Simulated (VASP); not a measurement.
A run of VASP 6.6.1:

The input INCAR:

```
PREC = Accurate
ENCUT = 550
EDIFF = 1E-6
ISMEAR = -1
SIGMA = 0.05
LREAL = Auto
LASPH = T
NELM = 120
ALGO = Normal
ISIF = 2
LWAVE = F
LCHARG = F
GGA = PS
ISYM = -1
NBANDS = 486
GGA_COMPAT = F
KPAR = 1
```

The input KPOINTS:

```
explicit points
1
Reciprocal
  0.25000000   0.25000000   0.25000000 1
```

The input POSCAR:

```
Sn3Ge13
1.0
   11.6792576221      0.0000000000      0.0000000000
    0.0000000000     11.6792576221      0.0000000000
    0.0000000000      0.0000000000     11.6792576221
Ge Sn
52 12
Direct
    0.9972030000      0.0040850000      0.9925650000
    0.0018630000      0.0035350000      0.5065790000
    0.0039340000      0.4956570000      0.5021060000
    0.5019920000      0.0049610000      0.9993780000
    0.5008340000      0.0145480000      0.5021050000
    0.4970850000      0.4933440000      0.0019730000
    0.1200730000      0.1296250000      0.1192240000
    0.1237860000      0.1280130000      0.6257220000
    0.1315100000      0.6163900000      0.1329590000
    0.1238170000      0.6221150000      0.6268650000
    0.6170950000      0.1328170000      0.1192340000
    0.6277860000      0.1280080000      0.6293470000
    0.6192770000      0.6280510000      0.1164240000
    0.2505690000      0.2502110000      0.9984790000
    0.2474090000      0.2501840000      0.5022600000
    0.2409960000      0.7428920000      0.4951930000
    0.7454530000      0.2461440000      0.9981850000
    0.7531160000      0.2468960000      0.5026190000
    0.7480580000      0.7562070000      0.9987330000
    0.7654000000      0.7549390000      0.5020520000
    0.3735900000      0.3736490000      0.1276670000
    0.3674880000      0.3672420000      0.6313400000
    0.3851170000      0.8783990000      0.1217040000
    0.8731200000      0.3626690000      0.1236750000
    0.8844090000      0.3667460000      0.6209590000
    0.8784530000      0.8767380000      0.1115210000
    0.8780640000      0.8808960000      0.6277060000
    0.2401820000      0.0113900000      0.7551520000
    0.2496820000      0.4928480000      0.2509020000
    0.2473900000      0.4948900000      0.7477370000
    0.7514670000      0.0028000000      0.7498000000
    0.3800840000      0.1375210000      0.3804950000
    0.3740780000      0.1244220000      0.8772330000
    0.3632940000      0.6265170000      0.3636760000
    0.3722780000      0.6081370000      0.8758000000
    0.8846480000      0.1302390000      0.3823000000
    0.8728720000      0.1279200000      0.8720140000
    0.8797660000      0.6227300000      0.3863790000
    0.8771520000      0.6403610000      0.8767320000
    0.0018050000      0.2501580000      0.2510290000
    0.0009510000      0.2461730000      0.7476820000
    0.0011150000      0.7550230000      0.7473330000
    0.4981370000      0.2507200000      0.2477180000
    0.4976410000      0.2472860000      0.7529200000
    0.4926500000      0.7441370000      0.2412900000
    0.1267660000      0.3740870000      0.3754630000
    0.1288360000      0.3681160000      0.8677780000
    0.1224160000      0.8780960000      0.3868140000
    0.1191910000      0.8830580000      0.8698020000
    0.6248410000      0.3600610000      0.3743020000
    0.6191420000      0.3677290000      0.8822620000
    0.6325130000      0.8880110000      0.8824270000
    0.0007750000      0.4981850000      0.9981350000
    0.4891650000      0.4920690000      0.4921210000
    0.6326460000      0.6263330000      0.6211170000
    0.2491780000      0.7491630000      0.9982950000
    0.3638900000      0.8835670000      0.6220790000
    0.2524620000      0.0036970000      0.2531690000
    0.7564180000      0.0096720000      0.2416760000
    0.7483140000      0.4987370000      0.2508190000
    0.7603390000      0.4900950000      0.7589030000
    0.0009870000      0.7509210000      0.2510150000
    0.4995710000      0.7537580000      0.7635980000
    0.6218090000      0.8715370000      0.3757550000
```

Potentials or basis: VASP PAW PBE potentials, release 64 (Ge_d, Sn_d).

Command:

```bash
$ cat potpaw_PBE.64/Ge_d/POTCAR potpaw_PBE.64/Sn_d/POTCAR > POTCAR
$ mpirun -np 4 vasp_std > vasp.out
```

Hardware: 4 MPI ranks on Intel(R) Xeon(R) Platinum 8259CL CPU @ 2.50GHz (Skylake/Cascade Lake) (shared host).

Problem. How long does it take, and how much memory?

Solution. It took 22 min on 4 MPI ranks on Intel(R) Xeon(R) Platinum 8259CL CPU @ 2.50GHz (Skylake/Cascade Lake), with other jobs on the host, peak memory 0.66 GiB a rank. Counts: scf iterations 18, k points 1.
